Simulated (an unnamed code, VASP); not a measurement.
Two plane-wave programs on CuI3

```
Cu I
1.0
     5.43722    0.00000    0.00000
     0.00000    5.43722    0.00000
     0.00000    0.00000    5.43722
Cu I
1 3
Direct
  0.00000 0.00000 0.00000
  0.00000 0.50000 0.50000
  0.50000 0.00000 0.50000
  0.50000 0.50000 0.00000
```

Change from the starting cell: species swapped into the MnNi3 type (Pm-3m, No. 221).

Alike in both runs: task relaxation of cell and atoms; functional PBE; k mesh 8 × 8 × 8; occupations gaussian, width 0.1 eV; no spin polarisation.

```csv
,VASP,unnamed code
version,VASP 6.6.1,unnamed code
potentials or method,"VASP PAW PBE potentials, release 64 (Cu, I), cutoff 600 eV","scalar-relativistic, plane waves, PAW"
valence electrons in the cell,32,70
```

The unnamed code gave:

| Property | Result |
| --- | --- |
| gap on the k mesh at the Fermi level, each at its own relaxed structure (eV) | none |
| relaxed volume (Å³/atom) | 32.63 |
| relaxed cell length with the largest relative difference (Å) | 5.072 |

**Question.** What did VASP give for the same quantities?

**Answer.** gap on the k mesh at the Fermi level, each at its own relaxed structure (eV): none; relaxed volume (Å³/atom): 32.55; relaxed cell length with the largest relative difference (Å): 5.068.

A gap of «none» marks a metal or a gap that the smearing closes. VASP's potentials hold 32 valence electrons a cell and the unnamed code's 70, so a difference there can come from the potentials and not from the codes.

Spin-orbit coupling is off throughout. Noted on VASP's run: the volume moved by over 15 %.

Cost of the runs:

- unnamed code: 117 s of wall time on 1 thread of an Arm Neoverse V1, started by `dft run input.yaml --threads 1 --pin off --max-ram 2048MiB --backend cpu --events-out ev --progress --plain --runs-dir out`.

Each time is that of a single run on a shared host, so it is rough. The unnamed code's time covers its whole relaxation, of 6 steps. The unnamed code was a development build. These times show the scale of the cost.
